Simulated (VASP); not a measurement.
# BaTeH6 (Fm-3m) in VASP: notebook, part 2 of 2

VASP 6.6.1. The steps go on from the part before.

### 4 Relaxation of cell and atoms, PBEsol

This run uses another cell than the first one, of 16.27 Å³/atom.

Input file INCAR:

```
PREC     = Accurate       # precision mode
ENCUT    = 600            # plane-wave cutoff, eV
EDIFF    = 1E-7           # SCF threshold, eV
ISMEAR   = -1             # smearing method
SIGMA    = 0.03           # smearing width, eV
LREAL    = False          # projectors in reciprocal space
LASPH    = True           # aspherical terms in the spheres
NELM     = 60             # most SCF steps
ALGO     = Normal         # electronic algorithm
ISIF     = 3              # what is computed and relaxed
LWAVE    = False          # write WAVECAR
LCHARG   = False          # write CHGCAR
GGA      = PS             # functional
IBRION   = 2              # ionic algorithm
NSW      = 100            # ionic steps
EDIFFG   = -0.01          # ionic threshold
```

Input file KPOINTS:

```
regular mesh
0
Gamma
  4 4 4
```

Input file POSCAR:

```
BaTeH6
1.0
    0.0000000000      4.0220848000      4.0220848000
    4.0220848000      0.0000000000      4.0220848000
    4.0220848000      4.0220848000      0.0000000000
Ba Te H
1 1 6
Direct
    0.5000000000      0.5000000000      0.5000000000
    0.0000000000      0.0000000000      0.0000000000
    0.7476230800      0.2523769200      0.2523769200
    0.2523769200      0.7476230800      0.7476230800
    0.2523769200      0.7476230800      0.2523769200
    0.7476230800      0.2523769200      0.7476230800
    0.2523769200      0.2523769200      0.7476230800
    0.7476230800      0.7476230800      0.2523769200
```

Potentials or basis: VASP PAW PBE potentials, release 64 (Ba_sv, Te, H).

Run with:

```bash
$ cat potpaw_PBE.64/Ba_sv/POTCAR potpaw_PBE.64/Te/POTCAR potpaw_PBE.64/H/POTCAR > POTCAR
$ mpirun -np 1 vasp_std > vasp.out
```

OUTCAR:

```text
PREC = Accurate
   ENCUT = 600
   EDIFF = 1E-7
   ISMEAR = -1
   LREAL = False
   LASPH = True
   NELM = 60
   ISIF = 3
   GGA = PS
   IBRION = 2
   NSW = 100
   EDIFFG = -0.01

 ion  position               nearest neighbor table
   1  0.500  0.500  0.500-   3 1.99   4 1.99   5 1.99   6 1.99   7 1.99   8 1.99   2 4.02   2 4.02
                             2 4.02   2 4.02   2 4.02   2 4.02
   2  0.000  0.000  0.000-   3 2.03   4 2.03   5 2.03   6 2.03   7 2.03   8 2.03   1 4.02   1 4.02
                             1 4.02   1 4.02   1 4.02   1 4.02
   3  0.748  0.252  0.252-   1 1.99   2 2.03
   4  0.252  0.748  0.748-   1 1.99   2 2.03
   5  0.252  0.748  0.252-   1 1.99   2 2.03
   6  0.748  0.252  0.748-   1 1.99   2 2.03
   7  0.252  0.252  0.748-   1 1.99   2 2.03
   8  0.748  0.748  0.252-   1 1.99   2 2.03

  LATTYP: Found a face centered cubic cell.
 ALAT       =     8.0441696000

  Lattice vectors:

 A1 = (   0.0000000000,   4.0220848000,   4.0220848000)
 A2 = (   4.0220848000,   0.0000000000,   4.0220848000)
 A3 = (   4.0220848000,   4.0220848000,   0.0000000000)

Analysis of symmetry for initial positions (statically):
=====================================================================
 Subroutine PRICEL returns:
 Original cell was already a primitive cell.

 Routine SETGRP: Setting up the symmetry group for a
 face centered cubic supercell.

 Subroutine GETGRP returns: Found 48 space group operations
 (whereof 48 operations were pure point group operations)
 out of a pool of 48 trial point group operations.

The static configuration has the point symmetry O_h .

Analysis of symmetry for dynamics (positions and initial velocities):
=====================================================================
 Subroutine PRICEL returns:
 Original cell was already a primitive cell.

 Routine SETGRP: Setting up the symmetry group for a
 face centered cubic supercell.

 Subroutine GETGRP returns: Found 48 space group operations
 (whereof 48 operations were pure point group operations)
 out of a pool of 48 trial point group operations.
[... 105 lines left out ...]
   TEBEG  =    0.0;   TEEND  =   0.0 temperature during run
   PSTRESS=    0.0 pullay stress
   NELECT =      22.0000    total number of electrons
   NUPDOWN=      -1.0000    fix difference up-down
   EMIN   =  10.00;   EMAX   =-10.00  energy-range for DOS
   EFERMI =   0.00;   METHOD = LEGACY
   ISMEAR =    -1;   SIGMA  =   0.03  broadening in eV -4-tet -1-fermi 0-gaus
   EFERMI_NEDOS =   21; number of points for ismear=-14 and -15
   IALGO  =     38    algorithm
   IMIX   =      4    mixing-type and parameters
     AMIX     =   0.40;   BMIX     =  1.00
     AMIX_MAG =   1.60;   BMIX_MAG =  1.00
  volume/ion in A,a.u.               =      16.27       109.77
  Fermi-wavevector in a.u.,A,eV,Ry     =   0.905221  1.710619 11.148949  0.819425
  Thomas-Fermi vector in A             =   2.028762
   LORBIT       =      0    0 simple, 1 ext, 2 COOP (PROOUT), +10 PAW based schemes
   GGA     = PS    functional components
   LHFCALC =     F    Hartree Fock is set to
   AEXX    =    0.0000 exact exchange contribution
   IVDW    =     0    specifies the selected vdW correction
   LEPSILON=     F    determine dielectric tensor
   LRPA    =     F    only Hartree local field effects (RPA)
 conjugate gradient relaxation of ions
 non-spin polarized calculation
  energy-cutoff  :      600.00
  volume of cell :      130.13
 maximum number of plane-waves:      4360
 NGX is ok and might be reduce to    48

--------------------------------------- Ionic step        1  -------------------------------------------

 number of electron      21.9999999 magnetization

 Free energy of the ion-electron system (eV)
  ---------------------------------------------------
  ext. energy  EPLUGINS =         0.00000000
  ---------------------------------------------------
  free energy    TOTEN  =       -19.05917702 eV

  energy without entropy =      -19.05496503  energy(sigma->0) =      -19.05707102

------------------------ aborting loop because EDIFF is reached ----------------------------------------

  FORCE on cell =-STRESS in cart. coord.  units (eV):
  Direction    XX          YY          ZZ          XY          YZ          ZX
  --------------------------------------------------------------------------------------
  -------------------------------------------------------------------------------------
  Total       10.3810004     10.3810004     10.3810004     -0.0000000     -0.0000000      0.0000000
  in kB      127.8103806    127.8103806    127.8103806     -0.0000000     -0.0000000      0.0000000
  external PRESSURE =     127.8103806 kB  Pullay stress =       0.0000000 kB
[... 323 lines left out ...]
--------------------------------------- Ionic step        9  -------------------------------------------

 number of electron      22.0000001 magnetization

 Free energy of the ion-electron system (eV)
  ---------------------------------------------------
  ext. energy  EPLUGINS =         0.00000000
  ---------------------------------------------------
  free energy    TOTEN  =       -22.86674811 eV

  energy without entropy =      -22.86674811  energy(sigma->0) =      -22.86674811

 E-fermi :   0.9058     XC(G=0):  -6.3464

 val. band max:        0.1813793264   @ k =   0.5000   0.0000   0.0000
 cond. band min:       1.6289683680   @ k =   0.5000   0.5000   0.0000
 fundamental gap:      1.4475890416
 Fermi energy:         0.9057715532

 k-point     1 :       0.0000    0.0000    0.0000
  band No.  band energies     occupation
      1     -28.0453      2.00000
      2     -13.2607      2.00000
      3     -13.2607      2.00000
      4     -13.2607      2.00000
      5     -12.6738      2.00000
      6      -5.3713      2.00000
[... 176 lines left out ...]
  FREE ENERGIE OF THE ION-ELECTRON SYSTEM (eV)
  ---------------------------------------------------
  free  energy   TOTEN  =       -22.8667481108 eV

  energy  without entropy=      -22.8667481108  energy(sigma->0) =      -22.86674811

 reached required accuracy - stopping structural energy minimisation
```

It took 2.4 min on 1 thread of Intel Xeon 6975P-C (Granite Rapids), shared host; peak memory 0.35 GiB.

Results:

```
Free energy                           : -22.8667 eV
Relaxed volume                        : 23.16 Å³/atom
Relaxed cell                          : a = 6.399 Å, b = 6.399 Å, c = 6.399 Å, α = 60.00°, β = 60.00°, γ = 60.00°
Space group after relaxing (to 0.1 Å) : Fm-3m (No. 225)
Energy gained by relaxing             : 475.9 meV/atom
Ionic steps                           : 9
Pressure after relaxing               : 0.0 GPa
Band gap on the k mesh                : 1.45 eV (least direct gap 1.69 eV)
```

The path:
```
step  energy change (eV)  largest force (eV/Å)  pressure (GPa)  volume (Å³)
   1              0.0000                2.8515           12.78       130.13
   2             -2.9207                1.2502            3.47       156.13
   3             -3.7255                0.4419           -0.32       181.53
   4             -3.7647                0.3183           -0.79       187.39
   5             -3.7707                0.2665           -0.97       190.11
   6             -3.8051                0.0789           -0.18       185.69
   7             -3.8071                0.0192            0.07       184.39
   8             -3.8073                0.0130            0.05       184.70
   9             -3.8076                0.0011            0.01       185.30
```

Final structure:
```cif
data_structure
_symmetry_space_group_name_H-M 'P 1'
_symmetry_Int_Tables_number 1
_cell_length_a 6.3993
_cell_length_b 6.3993
_cell_length_c 6.3993
_cell_angle_alpha 60.000
_cell_angle_beta 60.000
_cell_angle_gamma 60.000
_cell_volume 185.30
loop_
_atom_site_label
_atom_site_type_symbol
_atom_site_fract_x
_atom_site_fract_y
_atom_site_fract_z
_atom_site_occupancy
Ba1 Ba 0.50000 0.50000 0.50000 1
Te1 Te 0.00000 0.00000 0.00000 1
H1 H 0.78596 0.21404 0.21404 1
H2 H 0.21404 0.78596 0.78596 1
H3 H 0.21404 0.78596 0.21404 1
H4 H 0.78596 0.21404 0.78596 1
H5 H 0.21404 0.21404 0.78596 1
H6 H 0.78596 0.78596 0.21404 1
```

Levels at points of the mesh, in eV from the valence-band top:
```tsv
k point	band 9	band 10	band 11	band 12	band 13	band 14
(0.00, 0.00, 0.00)	-2.71	-2.71	-1.62	2.02	2.02	2.02
(0.50, 0.00, 0.00)	-1.98	-1.98	0.00	1.69	1.85	1.85
(0.50, 0.50, 0.00)	-2.83	-2.61	-0.80	1.45	3.24	3.34
```

Caveat: the volume moved by over 15 % at a fixed basis, so the end points are rough; the PAW data sets were made with another functional, which shifts forces and pressure a little; spin-orbit coupling is left out, which moves the levels of the heavy elements.

### 5 Summary

| task | level | cell | cutoff (eV) | gap on the mesh (eV) | pressure (GPa) | largest force (eV/Å) |
| --- | --- | --- | --- | --- | --- | --- |
| single point | PBEsol | a = 6.387 Å, angles 60.0°, 8 atoms, atomic positions A | 520 | 1.43 | 0.1 | 0.01 |
| single point | r2SCAN+rVV10 | a = 6.413 Å, angles 60.0°, 8 atoms, atomic positions B | 520 | 1.56 | 0.1 | 0.02 |
| relaxation of cell and atoms | PBEsol | relaxed from a = 5.688 Å, angles 60.0°, 8 atoms, atomic positions C | 600 | 1.45 | 0.0 | - |

Alike in all rows: potentials or basis VASP PAW PBE potentials, release 64 (Ba_sv, Te, H); no spin polarisation; k mesh 4 × 4 × 4; smearing fermi-dirac 0.03 eV.

Caveats: the PAW data sets were made with another functional, which shifts forces and pressure a little; spin-orbit coupling is left out, which moves the levels of the heavy elements; the volume moved by over 15 % at a fixed basis, so the end points are rough (at least some runs).

Total energies depend on the potentials used, so only differences within one code and one set of settings carry meaning.
